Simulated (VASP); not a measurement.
**Hf4Si4O15 (a cell with a defect): single point with PBE**

The system is Hf4Si4O15 (a cell with a defect).

```
Hf Si O
1.0
     6.64653    0.00000    0.00000
     0.00000    6.64653    0.00000
     0.00000    0.00000    6.01473
Hf Si O
4 4 15
Direct
  0.00782 0.99864 0.00012
  0.51835 0.49999 0.49160
  0.99733 0.49865 0.23847
  0.50485 0.99909 0.74914
  0.91328 0.49828 0.79358
  0.50728 0.99978 0.24855
  0.00748 0.99887 0.50106
  0.48351 0.49933 0.99922
  0.01400 0.80839 0.32279
  0.49400 0.32154 0.80885
  0.69259 0.99974 0.06763
  0.32264 0.00062 0.06698
  0.83220 0.50100 0.54830
  0.01385 0.19091 0.32483
  0.48941 0.67738 0.80912
  0.31210 0.49890 0.20139
  0.82073 0.99829 0.67980
  0.99550 0.68392 0.92763
  0.50592 0.18689 0.42951
  0.99733 0.31313 0.92677
  0.50655 0.81150 0.42825
  0.18874 0.99791 0.68567
  0.68509 0.49892 0.16106
```

```
Program                : VASP 6.6.1
Task                   : single point
Functional             : PBE
Potentials or basis    : VASP PAW PBE potentials, release 64 (Hf_pv, Si, O)
Cutoff                 : 520 eV
k mesh                 : 1 × 1 × 1
Occupations            : fermi-dirac, width 0.01 eV
Spin                   : no spin polarisation
Dipole correction      : no
Charge                 : 2
Further INCAR settings : ALGO = Normal; EDIFF = 1e-06; NBANDS = 90; NELECT = 144.0
```

* Largest force: 0.887 eV/Å

Forces in eV/Å, atoms in the order of the input:
```
Hf   0.139 -0.020  0.025
Hf   0.719 -0.035  0.518
Hf  -0.350  0.019  0.108
Hf   0.080  0.026  0.073
Si   0.200  0.037  0.166
Si   0.009 -0.003 -0.042
Si   0.005 -0.002 -0.057
Si   0.221 -0.022  0.004
O   -0.020 -0.148  0.467
O   -0.089 -0.231  0.408
O    0.171 -0.006  0.544
O   -0.190 -0.004  0.529
O   -0.032 -0.032  0.272
O   -0.030  0.124  0.472
O   -0.093  0.244  0.399
O   -0.448  0.006 -0.277
O   -0.192  0.006 -0.545
O   -0.174  0.036 -0.396
O   -0.016  0.253 -0.515
O   -0.183 -0.051 -0.392
O   -0.030 -0.224 -0.522
O    0.230  0.014 -0.573
O    0.072  0.012 -0.669
```

Levels at points of the mesh, in eV from the Fermi level:
```tsv
k point	band 68	band 69	band 70	band 71	band 72	band 73	band 74	band 75	band 76	band 77
(0.00, 0.00, 0.00)	-0.78	-0.72	-0.65	-0.46	-0.26	2.69	3.55	4.88	5.07	5.35
```

Run time: 82 s on 1 thread of Intel Xeon 8481C, on a shared host, peak memory 0.32 GiB.

Caveat: the k points lie up to 1.04 Å⁻¹ apart, too coarse for converged energies, forces and pressures; the cell carries a net charge on a neutralising background, which shifts energy and pressure; the cell is charged against a uniform background, so pressure and absolute levels hang on convention; spin-orbit coupling is left out, which moves the levels of the heavy elements.
